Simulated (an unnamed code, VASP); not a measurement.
# Sb2C3: VASP beside the unnamed code

```
Sb C
1.0
     0.00000    4.34057    3.75022
     4.80311    0.00000    3.75022
     4.80311    4.34057    0.00000
Sb C
4 6
Cartesian
  4.8031 5.7293 3.7502
  4.8031 2.9519 3.7502
  2.4016 2.1703 1.8751
  7.2047 6.5109 5.6253
  1.2353 4.3406 3.0379
  1.2353 4.3406 4.4625
  8.3709 4.3406 4.4625
  8.3709 4.3406 3.0379
  4.8031 4.3406 6.1760
  4.8031 4.3406 1.3244
```

Alike in both runs: functional PBE; k mesh 4 × 4 × 4; occupations gaussian, width 0.1 eV; no spin polarisation.

The unnamed code relaxed the structure, and its values are those at the end. VASP's run is a single point on that final structure, the one shown.

|  | VASP | unnamed code |
| --- | --- | --- |
| version | VASP 6.6.1 | unnamed code |
| potentials or method | VASP PAW PBE potentials, release 64 (Sb, C) | scalar-relativistic, plane waves, PAW |
| plane-wave cutoff (eV) | 520 | 420 |
| valence electrons in the cell | 44 | 84 |

VASP gave:

```
gap on the k mesh at the Fermi level (eV) : none
pressure (GPa)                            : 0.0
rms of the force components (eV/Å)        : 0.024
```

Problem. Estimate the unnamed code's values.

Solution. gap on the k mesh at the Fermi level (eV): none; pressure (GPa): 0.0; rms of the force components (eV/Å): 0.008.

A gap of «none» marks a metal or a gap that the smearing closes. The functional is the same, so the differences come from potentials, cutoffs and numerics. VASP's potentials hold 44 valence electrons a cell and the unnamed code's 84, so a difference there can come from the potentials and not from the codes.

Spin-orbit coupling is off throughout.

Time and hardware:

- unnamed code: 10 min of wall time on 1 thread of an Intel Xeon at 2.5 GHz (Skylake/Cascade Lake), started by `dft run input.yaml --threads 1 --pin off --max-ram 2560MiB --backend cpu --events-out ev --progress --plain --runs-dir out`.

Each run was timed once on a host shared with other jobs, which can slow it. The unnamed code's time covers its whole relaxation, of 24 steps. The unnamed code was a development build.
